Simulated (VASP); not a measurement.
A run of VASP 6.6.1:

INCAR

```
PREC = Accurate
ENCUT = 520
EDIFF = 1E-6
ISMEAR = 0
SIGMA = 0.05
LREAL = False
LASPH = True
NELM = 200
ALGO = Normal
ISIF = 2
LWAVE = False
LCHARG = False
ISPIN = 2
MAGMOM = 0 0 0 0 2
LORBIT = 11
LDIPOL = True
IDIPOL = 3
DIPOL = 0.5 0.5 0.331
GGA = PE
IVDW = 12
NBANDS = 23
GGA_COMPAT = False
NELMDL = -8
```

File KPOINTS:

```
regular mesh
0
Gamma
  7 7 1
```

The input POSCAR:

```
Si4O
1.0
    3.8333442603      0.0000000000      0.0000000000
    0.0000000000      3.8333442603      0.0000000000
    0.0000000000      0.0000000000     21.2034818054
Si O
4 1
Direct
    0.0000000000      0.5000000000      0.1886482624
    0.0000000000      0.0000000000      0.2525666261
    0.5000000000      0.0000000000      0.3191936744
    0.5000000000      0.5000000000      0.3821769405
    0.5000000000      0.5000000000      0.5142307242
```

Potentials or basis: VASP PAW PBE potentials, release 64 (Si, O).

Command:

```console
$ cat potpaw_PBE.64/Si/POTCAR potpaw_PBE.64/O/POTCAR > POTCAR
$ mpirun -np 1 vasp_std > vasp.out
```

Hardware: 1 thread of Oxide Virtual Turin-like Processor (shared host).

Question: How long does it take, and how much memory?

Answer: Wall time 5.8 min on 1 thread of Oxide Virtual Turin-like Processor (shared host), peak memory 0.53 GiB. Counts: scf iterations 36, k points 16.
